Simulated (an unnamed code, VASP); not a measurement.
SiO2 in VASP and in the unnamed code

INCAR

```
SYSTEM = SiO2
  PREC = Accurate
  ENCUT = 520
  EDIFF = 1E-7
  ISMEAR = 0
  SIGMA = 0.05
  LREAL = .FALSE.
  LASPH = .TRUE.
  NELM = 60
  ALGO = Normal
  ISIF = 2
  LWAVE = .FALSE.
  LCHARG = .FALSE.
  NBANDS = 25
```

Contents of KPOINTS:

```
regular mesh
0
G
  6 6 8
  0 0 0
```

Contents of POSCAR:

```
SiO2
1.0
    4.2549000000      0.0000000000      0.0000000000
    0.0000000000      4.2549000000      0.0000000000
    0.0000000000      0.0000000000      2.8529000000
Si O
2 4
Direct
    0.5000000000      0.5000000000      0.5000000000
    0.0000000000      0.0000000000      0.0000000000
    0.6944252994      0.6944252994      0.0000000000
    0.1944252994      0.8055747006      0.5000000000
    0.3055747006      0.3055747006      0.0000000000
    0.8055747006      0.1944252994      0.5000000000
```

Input for the unnamed code:

```yaml
crystal:
  lattice:
    - [4.2549, 0.0, 0.0]
    - [0.0, 4.2549, 0.0]
    - [0.0, 0.0, 2.8529]
  atoms:
    - { symbol: Si, position: [0.5, 0.5, 0.5] }
    - { symbol: Si, position: [0.0, 0.0, 0.0] }
    - { symbol: O, position: [0.6944252994, 0.6944252994, 0.0] }
    - { symbol: O, position: [0.1944252994, 0.8055747006, 0.5] }
    - { symbol: O, position: [0.3055747006, 0.3055747006, 0.0] }
    - { symbol: O, position: [0.8055747006, 0.1944252994, 0.5] }
basis:
  ecutwfc: 520.0
kpoints:
  mp_grid: { grid: [6, 6, 8] }
hamiltonian:
  xc: lda
  pseudopotentials: { kind: paw, paw: { folder: soft_1 } }
scf:
  occupations: { method: gaussian, width: 0.05 }
output:
  forces: true
  stress: true
  eigenvalues: true
```

Alike in both runs: task single point; functional LDA; k mesh 6 × 6 × 8; occupations gaussian, width 0.05 eV; no spin polarisation.

```csv
,VASP,unnamed code
version,VASP 6.6.1,unnamed code
potentials or method,"VASP PAW LDA potentials, release 64 (Si, O), cutoff 520 eV","scalar-relativistic, plane waves, PAW"
valence electrons in the cell,32,32
```

```tsv
	VASP	unnamed code	unnamed code less VASP
gap on the k mesh at the Fermi level (eV)	3.65	3.65	+0.001
least direct gap on the mesh (eV)	3.65	3.65	+0.001
rms of the force components (eV/Å)	0.103	0.110	+0.0066
```

LDA's correlation is that of Perdew and Zunger in VASP and of Perdew and Wang (1992) in the unnamed code. Atom by atom the forces differ by 0.007 eV/Å (rms over components).

Run times:

|  | VASP | unnamed code |
| --- | --- | --- |
| wall time | not given | 4.8 s |
| run on | 1 core | 2 threads |
| processor | AMD EPYC 7R13 | Arm Neoverse N1 |
| launch command | `mpirun -np 1 vasp_std > vasp.out` | `dft run input.yaml --threads 2 --pin off --max-ram 4096MiB --backend cpu --events-out ev --progress --plain --runs-dir out` |

Each run was timed once on a shared host, so it is rough. A run may also have computed things that aren't shown. The unnamed code was a development build.
